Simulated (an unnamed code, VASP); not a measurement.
## One calculation of ZnCu2SnS4, two programs

INCAR

```
  PREC = Accurate
  ENCUT = 520
  EDIFF = 1E-7
  ISMEAR = -1
  SIGMA = 0.05
  LREAL = False
  LASPH = True
  NELM = 80
  ALGO = Normal
  ISIF = 2
  LWAVE = False
  LCHARG = False
  GGA = B5
  ALDAX = 1.0
  AGGAX = 1.0
  AGGAC = 1.0
  ALDAC = 0.0
  NBANDS = 46
```

KPOINTS

```
Automatic mesh
0
Gamma
  7 7 7
```

Contents of POSCAR:

```
ZnCu2SnS4
1.0
   -2.7171000000      2.7171000000      5.4248000000
    2.7171000000     -2.7171000000      5.4248000000
    2.7171000000      2.7171000000     -5.4248000000
Sn Zn Cu S
1 1 2 4
Direct
    0.5000000000      0.5000000000      0.0000000000
    0.2500000000      0.7500000000      0.5000000000
    0.7500000000      0.2500000000      0.5000000000
    0.0000000000      0.0000000000      0.0000000000
    0.6279900000      0.6283900000      0.5128000000
    0.8848100000      0.3720100000      0.0004000000
    0.1155900000      0.1151900000      0.4872000000
    0.3716100000      0.8844100000      0.9996000000
```

Contents of input.yaml:

```yaml
crystal:
  lattice:
    - [-2.7171, 2.7171, 5.4248]
    - [2.7171, -2.7171, 5.4248]
    - [2.7171, 2.7171, -5.4248]
  atoms:
    - { symbol: Sn, position: [0.5, 0.5, 0.0] }
    - { symbol: Zn, position: [0.25, 0.75, 0.5] }
    - { symbol: Cu, position: [0.75, 0.25, 0.5] }
    - { symbol: Cu, position: [0.0, 0.0, 0.0] }
    - { symbol: S, position: [0.62799, 0.62839, 0.5128] }
    - { symbol: S, position: [0.88481, 0.37201, 0.0004] }
    - { symbol: S, position: [0.11559, 0.11519, 0.4872] }
    - { symbol: S, position: [0.37161, 0.88441, 0.9996] }
hamiltonian:
  xc: blyp
  pseudopotentials: { kind: paw }
kpoints:
  mp_grid: { grid: [7, 7, 7] }
  band_path:
    path:
      - [[0.0, 0.0, 0.0], [0.0, 0.0, 0.5], [-0.125433571, 0.125433571, 0.5], [-0.3127167855, 0.3127167855, 0.3127167855], [0.0, 0.0, 0.0], [0.5, 0.5, -0.5], [0.3127167855, 0.6872832145, -0.3127167855], [0.0, 0.5, 0.0], [0.25, 0.25, 0.25], [0.5, 0.5, -0.125433571], [0.5, 0.5, -0.5]]
      - [[0.0, 0.0, 0.5], [0.25, 0.25, 0.25]]
    npoints: 10
scf:
  occupations: { method: fermi_dirac, width: 0.05 }
  n_extra_bands: 20
output:
  forces: true
  stress: true
  eigenvalues: true
  fatbands: false
```

Alike in both runs: functional BLYP; k mesh 7 × 7 × 7; occupations fermi-dirac, width 0.05 eV; no spin polarisation.

|  | VASP | unnamed code |
| --- | --- | --- |
| version | VASP 6.6.1 | unnamed code |
| potentials or method | VASP PAW PBE potentials, release 64 (Sn_d, Zn, Cu, S) | unnamed-code PAW |
| plane-wave cutoff (eV) | 520 | 420 |
| valence electrons in the cell | 72 | 88 |
| task | single point | band structure |

```tsv
	VASP	unnamed code	unnamed code less VASP
gap on the k mesh at the Fermi level (eV)	0.33	0.28	-0.043
least direct gap on the mesh (eV)	0.33	0.28	-0.043
pressure (GPa)	6.5	6.5	-0.05
traceless stress, the component that is largest in VASP (GPa)	-0.08	-0.08	+0.001
rms of the force components (eV/Å)	0.244	0.258	+0.0141
```

VASP's potentials were made for PBE, not for BLYP. Atom by atom the forces differ by 0.015 eV/Å (rms over components). With one functional, cell and mesh, what is left measures potentials, basis and numerics. VASP's potentials hold 72 valence electrons a cell and the unnamed code's 88, so a difference there can come from the potentials and not from the codes.

Cost of the runs:

|  | VASP | unnamed code |
| --- | --- | --- |
| wall time | not given | 35 s |
| run on | 1 core | 4 threads |
| processor | Intel Xeon Platinum 8259CL (Skylake/Cascade Lake) | Arm Neoverse V2 |
| launch command | `mpirun -np 1 vasp_std > vasp.out` | `dft run input.yaml --threads 4 --pin off --max-ram 11264MiB --backend cpu --events-out ev --progress --plain --runs-dir out` |

Each run was timed once on a shared host, so it is rough. A run may also have computed things that aren't shown. The unnamed code was a development build. These times show the scale of the cost.
